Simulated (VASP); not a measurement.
# Rh (Fm-3m) in VASP: single point with r2SCAN

Aim: the single point of Rh with r2SCAN.

All numbers are computed with VASP 6.6.1; they aren't measurements. Logs are shortened: lines on timing, memory, paths and dates and some standing lists are left out, and cuts for length are marked.

### Step 1. The cell of the first run

It takes space group Fm-3m (No. 225, cubic). Conventional cell: a = 3.804 Å, b = 3.804 Å, c = 3.804 Å, α = 90.00°, β = 90.00°, γ = 90.00°. Rh (site symmetry m-3m) has 12 Rh at 2.69 Å within 3.5 Å.

### Step 2. Single point, r2SCAN

The input, POSCAR:

```
Rh
1.0
    0.0000000000      1.9018660679      1.9018660679
    1.9018660679      0.0000000000      1.9018660679
    1.9018660679      1.9018660679      0.0000000000
Rh
1
Direct
    0.0000000000      0.0000000000      0.0000000000
```

The input, INCAR.step1:

```
SYSTEM = Rh
  PREC = Accurate
  ENCUT = 550
  ISMEAR = 1
  SIGMA = 0.1
  LREAL = .FALSE.
  LASPH = .TRUE.
  NELM = 120
  NBANDS = 14
  GGA = PE
  ALGO = Normal
  EDIFF = 1E-5
  LWAVE = .TRUE.
  LCHARG = .FALSE.
  GGA_COMPAT = .FALSE.
```

The input, INCAR.step2:

```
SYSTEM = Rh
  PREC = Accurate
  ENCUT = 550
  EDIFF = 1E-6
  ISMEAR = 1
  SIGMA = 0.1
  LREAL = .FALSE.
  LASPH = .TRUE.
  NELM = 120
  ALGO = Normal
  ISIF = 2
  LWAVE = .FALSE.
  LCHARG = .TRUE.
  METAGGA = R2SCAN
  LMIXTAU = .TRUE.
  LELF = .TRUE.
  LVHAR = .TRUE.
  NBANDS = 14
  ISTART = 1
  GGA_COMPAT = .FALSE.
```

The input, KPOINTS:

```
regular mesh
0
G
  8 8 8
  0 0 0
```

Potentials or basis: VASP PAW PBE potentials, release 64 (Rh_pv).

The run is started by

```
$ cat potpaw_PBE.64/Rh_pv/POTCAR > POTCAR
$ cp INCAR.step1 INCAR
$ mpirun -np 1 vasp_std > vasp.out
$ cp INCAR.step2 INCAR
$ mpirun -np 1 vasp_std > vasp.out
```

OUTCAR:

```text
SYSTEM = Rh
   PREC = Accurate
   ENCUT = 550
   EDIFF = 1E-6
   ISMEAR = 1
   LREAL = .FALSE.
   LASPH = .TRUE.
   NELM = 120
   ISIF = 2
   METAGGA = R2SCAN
   ISTART = 1

 ion  position               nearest neighbor table
   1  0.000  0.000  0.000-

  LATTYP: Found a face centered cubic cell.
 ALAT       =     3.8037321358

  Lattice vectors:

 A1 = (   0.0000000000,   1.9018660679,   1.9018660679)
 A2 = (   1.9018660679,   0.0000000000,   1.9018660679)
 A3 = (   1.9018660679,   1.9018660679,   0.0000000000)

Analysis of symmetry for initial positions (statically):
=====================================================================
 Subroutine PRICEL returns:
 Original cell was already a primitive cell.

 Routine SETGRP: Setting up the symmetry group for a
 face centered cubic supercell.

 Subroutine GETGRP returns: Found 48 space group operations
 (whereof 48 operations were pure point group operations)
 out of a pool of 48 trial point group operations.

The static configuration has the point symmetry O_h .

Analysis of symmetry for dynamics (positions and initial velocities):
=====================================================================
 Subroutine PRICEL returns:
 Original cell was already a primitive cell.

 Routine SETGRP: Setting up the symmetry group for a
 face centered cubic supercell.

 Subroutine GETGRP returns: Found 48 space group operations
 (whereof 48 operations were pure point group operations)
 out of a pool of 48 trial point group operations.

The dynamic configuration has the point symmetry O_h .

 Subroutine INISYM returns: Found 48 space group operations
 (whereof 48 operations are pure point group operations),
 and found     1 'primitive' translations

----------------------------------------------------------------------------------------

                                     Primitive cell

  volume of cell :      13.7585

  direct lattice vectors                    reciprocal lattice vectors
     0.000000000  1.901866068  1.901866068    -0.262899690  0.262899690  0.262899690
     1.901866068  0.000000000  1.901866068     0.262899690 -0.262899690  0.262899690
     1.901866068  1.901866068  0.000000000     0.262899690  0.262899690 -0.262899690

  length of vectors
     2.689644787  2.689644787  2.689644787     0.455355621  0.455355621  0.455355621

  position of ions in fractional coordinates (direct lattice)
     0.000000000  0.000000000  0.000000000

  ion indices of the primitive-cell ions
   primitive index   ion index
                 1           1

----------------------------------------------------------------------------------------

 KPOINTS: regular mesh

Automatic generation of k-mesh.
 Grid dimensions read from file:
 generate k-points for:    8    8    8

 Generating k-lattice:

  Cartesian coordinates                     Fractional coordinates (reciprocal lattice)
    -0.032862461  0.032862461  0.032862461     0.125000000  0.000000000  0.000000000
     0.032862461 -0.032862461  0.032862461     0.000000000  0.125000000  0.000000000
     0.032862461  0.032862461 -0.032862461     0.000000000  0.000000000  0.125000000

  Length of vectors
     0.056919453  0.056919453  0.056919453

  Shift w.r.t. Gamma in fractional coordinates (k-lattice)
     0.000000000  0.000000000  0.000000000

 Subroutine IBZKPT returns following result:
 ===========================================

 Found     29 irreducible k-points:

 Following reciprocal coordinates:
            Coordinates               Weight
  0.000000  0.000000  0.000000      1.000000
  0.125000  0.000000  0.000000      8.000000
  0.250000  0.000000  0.000000      8.000000
  0.375000  0.000000  0.000000      8.000000
  0.500000  0.000000  0.000000      4.000000
  0.125000  0.125000  0.000000      6.000000
[... 16 lines left out ...]
  0.500000  0.250000  0.125000     48.000000
 -0.375000  0.250000  0.125000     24.000000
 [... further k-points ...]
   k-points           NKPTS =     29   k-points in BZ     NKDIM =     29   number of bands    NBANDS=     14
   number of dos      NEDOS =    301   number of ions     NIONS =      1
   total plane-waves  NPLWV =  13824
   dimension x,y,z NGX =    24 NGY =   24 NGZ =   24
   dimension x,y,z NGXF=    48 NGYF=   48 NGZF=   48
   ions per type =               1
   NGX,Y,Z   is equivalent  to a cutoff of  14.83, 14.83, 14.83 a.u.
   NGXF,Y,Z  is equivalent  to a cutoff of  29.67, 29.67, 29.67 a.u.
 SYSTEM =  Rh
   PREC   = accura    normal or accurate (medium, high low for compatibility)
   ISTART =      1    job   : 0-new  1-cont  2-samecut
   ICHARG =      0    charge: 1-file 2-atom 10-const
   ISPIN  =      1    spin polarized calculation?
   LNONCOLLINEAR =      F non collinear calculations
   LSORBIT =      F    spin-orbit coupling
   LASPH  =      T    aspherical Exc in radial PAW
   ENCUT  =  550.0 eV  40.42 Ry    6.36 a.u.   5.14  5.14  5.14*2*pi/ulx,y,z
   NELM   =    120;   NELMIN=  2; NELMDL=  0     # of ELM steps
   EDIFF  = 0.1E-05   stopping-criterion for ELM
   LREAL  =      F    real-space projection
   EDIFFG = 0.1E-04   stopping-criterion for IOM
   NSW    =      0    number of steps for IOM
   IBRION =     -1    ionic relax: 0-MD 1-quasi-New 2-CG
   NFREE  =      0    steps in history (QN), initial steepest desc. (CG)
   ISIF   =      2    stress and relaxation
   ISYM   =      2    0-nonsym 1-usesym 2-fastsym
   POTIM  = 0.5000    time-step for ionic-motion
   TEBEG  =    0.0;   TEEND  =   0.0 temperature during run
   PSTRESS=    0.0 pullay stress
   NELECT =      15.0000    total number of electrons
   NUPDOWN=      -1.0000    fix difference up-down
   EMIN   =  10.00;   EMAX   =-10.00  energy-range for DOS
   EFERMI =   0.00;   METHOD = LEGACY
   ISMEAR =     1;   SIGMA  =   0.10  broadening in eV -4-tet -1-fermi 0-gaus
   EFERMI_NEDOS =   21; number of points for ismear=-14 and -15
   IALGO  =     38    algorithm
   IMIX   =      4    mixing-type and parameters
     AMIX     =   0.40;   BMIX     =  1.00
     AMIX_MAG =   1.60;   BMIX_MAG =  1.00
  volume/ion in A,a.u.               =      13.76        92.85
  Fermi-wavevector in a.u.,A,eV,Ry     =   1.684930  3.184057 38.626814  2.838991
  Thomas-Fermi vector in A             =   2.767865
   LORBIT       =      0    0 simple, 1 ext, 2 COOP (PROOUT), +10 PAW based schemes
   METAGGA = R2SCAN    functional components
   LHFCALC =     F    Hartree Fock is set to
   AEXX    =    0.0000 exact exchange contribution
   IVDW    =     0    specifies the selected vdW correction
   LEPSILON=     F    determine dielectric tensor
   LRPA    =     F    only Hartree local field effects (RPA)
 non-spin polarized calculation
 Methfessel and Paxton  Order N= 1 SIGMA  =   0.10
  energy-cutoff  :      550.00
  volume of cell :       13.76
 maximum number of plane-waves:       415
 NGX is ok and might be reduce to    24

 number of electron      15.0000002 magnetization

 Free energy of the ion-electron system (eV)
  ---------------------------------------------------
  ext. energy  EPLUGINS =         0.00000000
  ---------------------------------------------------
  free energy    TOTEN  =       -24.10918186 eV

  energy without entropy =      -24.11104238  energy(sigma->0) =      -24.10980203

 E-fermi :  11.7575     XC(G=0): -15.1886

 val. band max:       11.7437808247   @ k =  -0.3750   0.2500   0.0000
 cond. band min:      11.8156329856   @ k =   0.3750   0.0000   0.0000
 fundamental gap:      0.0718521609
 Fermi energy:        11.7574980753

 k-point     1 :       0.0000    0.0000    0.0000
  band No.  band energies     occupation
      1     -36.0324      2.00000
      2     -36.0324      2.00000
      3     -36.0324      2.00000
      4       3.5538      2.00000
      5       8.5751      2.00000
      6       8.5751      2.00000
      7       8.5751      2.00000
      8      10.6680      2.00000
      9      10.6680      2.00000
     10      28.4214      0.00000
     11      29.1892      0.00000
     12      34.1813      0.00000
     13      34.1813      0.00000
     14      34.1813      0.00000

 k-point     2 :       0.1250    0.0000    0.0000
  band No.  band energies     occupation
      1     -36.1511      2.00000
      2     -36.0484      2.00000
      3     -36.0484      2.00000
      4       4.1832      2.00000
      5       8.3313      2.00000
      6       8.7973      2.00000
      7       8.7973      2.00000
      8      10.5678      2.00000
      9      10.5678      2.00000
     10      29.1893      0.00000
     11      29.2583      0.00000
     12      31.5493      0.00000
     13      35.0986      0.00000
     14      35.0986      0.00000

 k-point     3 :       0.2500    0.0000    0.0000
  band No.  band energies     occupation
      1     -36.4324      2.00000
      2     -36.0868      2.00000
      3     -36.0868      2.00000
      4       5.3989      2.00000
      5       8.4688      2.00000
      6       8.9303      2.00000
      7       8.9303      2.00000
      8      10.8622      2.00000
      9      10.8622      2.00000
     10      27.5785      0.00000
     11      29.1901      0.00000
     12      30.0682      0.00000
     13      37.2292      0.00000
     14      37.2292      0.00000
[... 324 lines left out ...]
 k-point    23 :       0.5000    0.2500    0.1250
  band No.  band energies     occupation
      1     -36.6480      2.00000
      2     -36.3198      2.00000
      3     -36.1820      2.00000
      4       6.6497      2.00000
      5       7.6929      2.00000
      6       8.2786      2.00000
      7       9.9513      2.00000
      8      11.6187      2.06439
      9      15.0547      0.00000
     10      23.9461      0.00000
     11      28.3385      0.00000
     12      29.1894      0.00000
     13      30.3080      0.00000
     14      35.1385      0.00000

 k-point    24 :      -0.3750    0.2500    0.1250
  band No.  band energies     occupation
      1     -36.7114      2.00000
      2     -36.3472      2.00000
      3     -36.2067      2.00000
      4       6.5714      2.00000
      5       7.4378      2.00000
      6       9.0193      2.00000
      7       9.6426      2.00000
      8      12.1426     -0.00000
      9      17.4521      0.00000
     10      20.6166      0.00000
     11      28.5464      0.00000
     12      29.1829      0.00000
     13      29.3562      0.00000
     14      33.9001      0.00000

 [... further k-points ...]

------------------------ aborting loop because EDIFF is reached ----------------------------------------

  FORCE on cell =-STRESS in cart. coord.  units (eV):
  Direction    XX          YY          ZZ          XY          YZ          ZX
  --------------------------------------------------------------------------------------
  -------------------------------------------------------------------------------------
  Total        0.0806332      0.0806332      0.0806332      0.0000000     -0.0000000      0.0000000
  in kB        9.3897662      9.3897662      9.3897662      0.0000000     -0.0000000      0.0000000
  external PRESSURE =       9.3897662 kB  Pullay stress =       0.0000000 kB

 VOLUME and BASIS-vectors are now :
 -----------------------------------------------------------------------------
  energy-cutoff  :      550.00
  volume of cell :       13.76
      direct lattice vectors                 reciprocal lattice vectors
     0.000000000  1.901866068  1.901866068    -0.262899690  0.262899690  0.262899690
     1.901866068  0.000000000  1.901866068     0.262899690 -0.262899690  0.262899690
     1.901866068  1.901866068  0.000000000     0.262899690  0.262899690 -0.262899690

 POSITION                                       TOTAL-FORCE (eV/Angst)
 -----------------------------------------------------------------------------------
      0.00000      0.00000      0.00000         0.000000      0.000000     -0.000000
 -----------------------------------------------------------------------------------
    total drift:                                0.000000     -0.000000     -0.000000

  FREE ENERGIE OF THE ION-ELECTRON SYSTEM (eV)
  ---------------------------------------------------
  free  energy   TOTEN  =       -24.1091818622 eV

  energy  without entropy=      -24.1110423781  energy(sigma->0) =      -24.10980203
```

Run time: 30 s. Hardware: 1 thread of Intel Xeon 8481C, shared host; peak memory 0.14 GiB.

What came out:

* Free energy: -24.1092 eV
* Pressure: 0.9 GPa
* Band gap on the k mesh: zero (an odd number of electrons rules out a gap without spin polarisation)

Levels at points of the mesh, in eV from the Fermi level:
```csv
k point,band 5,band 6,band 7,band 8,band 9,band 10
"(0.00, 0.00, 0.00)",-3.18,-3.18,-3.18,-1.09,-1.09,16.66
"(0.50, 0.00, 0.00)",-3.30,-3.30,0.57,0.57,0.88,9.06
"(0.50, 0.50, 0.00)",-6.19,0.50,1.04,1.04,3.45,12.85
```

Caveat: an empty level that is flat over the whole mesh can mark a ghost state of the potentials, or a narrow d or f band; the PAW data sets were made with another functional, which shifts forces and pressure a little.

The gap in the log of VASP goes by the Fermi energy; the results here count the filled bands.